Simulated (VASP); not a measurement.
A run of VASP 6.6.1 is set up as follows.

INCAR

```
SYSTEM = B16P15
PREC = Accurate ; ENCUT = 420
EDIFF = 1E-6 ; ISMEAR = -1
SIGMA = 0.01 ; LREAL = Auto
LASPH = .True. ; NELM = 120
ALGO = Normal ; ISIF = 2
LWAVE = .False. ; LCHARG = .False.
GGA = PE ; NELECT = 122.0
NBANDS = 82 ; GGA_COMPAT = .False.
```

KPOINTS

```
Automatic mesh
0
Gamma
  1 1 1
  0.25 0.25 0.25
```

The input POSCAR:

```
B16P15
1.0
   -4.5480984000      4.5480984000     -4.5480984000
    4.5480984000      4.5480984000      4.5480984000
    4.5480984000     -4.5480984000     -4.5480984000
B P
16 15
Direct
    0.0008237653     -0.0005902187      0.0005160852
    0.0008276704      0.2500576529      0.7749081830
    0.0008325932      0.5249070455      0.5000266677
    0.0008220015      0.7505144197      0.2493998262
    0.2514629181      0.0011524908      0.7506913891
    0.2757773149      0.2500284506      0.5000249388
    0.2514706729      0.5006994207      0.2511527913
    0.2497023702      0.7495628080     -0.0004361164
    0.5013051862     -0.0005951670      0.5000581906
    0.5013032258      0.2500557614      0.2494149053
    0.5003592357      0.4989345356     -0.0004150018
    0.5003609243      0.7495834045      0.7489502551
    0.7258842245     -0.0248915969      0.2251280661
    0.7501970492      0.2500586303      0.0005254802
    0.7519321360      0.5006797714      0.7506750295
    0.7501980959      0.7505322212      0.5000591483
    0.0008239024     -0.0013765539      0.7476456307
    0.4998855579      0.5015099431      0.7515113972
    0.0008259993      0.4976531508      0.2486125091
    0.0008229184      0.7500387757      0.0000350198
    0.2484345577     -0.0014108955      0.5000487333
    0.2484312538      0.2500535904      0.2485931873
    0.2522506226      0.5014813256     -0.0009224263
    0.2522499620      0.7490713719      0.7514780225
    0.5017657917      0.0024393356      0.2524423446
    0.5008235191      0.2500385390      0.0000424615
    0.5008331333      0.7500442947      0.5000477558
    0.7532273140      0.0024582806      0.0010121693
    0.7493937277      0.2500527901      0.7476491924
    0.7493983762      0.4976518739      0.5000486650
    0.7532174220      0.7510019867      0.2524486680
```

Potentials or basis: VASP PAW PBE potentials, release 64 (B, P).

Run with:

```sh
$ cat potpaw_PBE.64/B/POTCAR potpaw_PBE.64/P/POTCAR > POTCAR
$ mpirun -np 1 vasp_std > vasp.out
```

What does it give for the largest force?

0.014 eV/Å.

Forces in eV/Å, atoms in the order of the input:
```
B   -0.001  0.006  0.006
B    0.007 -0.008 -0.007
B    0.010  0.005  0.007
B    0.001 -0.006 -0.006
B   -0.006 -0.006  0.001
B   -0.002  0.007 -0.008
B   -0.006 -0.001  0.007
B    0.001  0.007 -0.006
B    0.005  0.000  0.006
B    0.006 -0.006  0.001
B    0.006  0.005  0.001
B    0.007  0.000 -0.005
B   -0.006 -0.004  0.008
B   -0.007  0.006  0.001
B    0.001 -0.006  0.006
B   -0.007 -0.001 -0.006
P    0.010 -0.001 -0.003
P   -0.014 -0.001 -0.001
P    0.008  0.003  0.002
P    0.002  0.000  0.001
P   -0.001  0.011  0.000
P   -0.002  0.000 -0.010
P    0.000 -0.009 -0.003
P    0.001  0.003  0.010
P   -0.010 -0.001  0.000
P    0.001  0.001  0.000
P    0.001  0.000  0.000
P   -0.001 -0.012  0.000
P    0.000 -0.002 -0.010
P    0.000  0.011  0.000
P   -0.002 -0.001  0.009
```

Caveat: the k points lie up to 0.98 Å⁻¹ apart, too coarse for converged energies, forces and pressures; the cell carries a net charge on a neutralising background, which shifts energy and pressure.

Time and hardware: the PBE single point behind this (31 atoms in its input) took 63 s on one MPI rank of Intel Xeon (Emerald Rapids). The host was shared, so the time is rough.
